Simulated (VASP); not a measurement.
A run of VASP 6.6.1 is set up as follows.

File INCAR:

```
  PREC = Accurate
  ENCUT = 600
  EDIFF = 1E-6
  ISMEAR = 0
  SIGMA = 0.01
  LREAL = False
  LASPH = True
  NELM = 120
  ALGO = Normal
  ISIF = 2
  LWAVE = False
  LCHARG = False
  GGA = PE
  NBANDS = 11
  GGA_COMPAT = False
```

File KPOINTS:

```
regular mesh
0
Gamma
  6 6 6
```

The input POSCAR:

```
BN
1.0
    0.0000000000      1.8048254535      1.8048254535
    1.8048254535      0.0000000000      1.8048254535
    1.8048254535      1.8048254535      0.0000000000
B N
1 1
Direct
    0.0000000000      0.0000000000      0.0000000000
    0.2500000000      0.2500000000      0.2500000000
```

Potentials or basis: VASP PAW PBE potentials, release 64 (B, N).

Command:

```sh
$ cat potpaw_PBE.64/B/POTCAR potpaw_PBE.64/N/POTCAR > POTCAR
$ mpirun -np 1 vasp_std > vasp.out
```

Q: What does it give for the band gap on the k mesh?

A: 4.46 eV, indirect (least direct gap 8.84 eV).

Q: Predict the pressure.

A: 4.8 GPa.

Caveat: the k points lie up to 0.50 Å⁻¹ apart. Expect the measured gap to be larger: semilocal functionals such as PBE lack the derivative discontinuity.

The PBE single point behind this (2 atoms in its input) took 5.3 s on one MPI rank of Intel Xeon 8259CL. The host was shared with other jobs, which can slow a run.
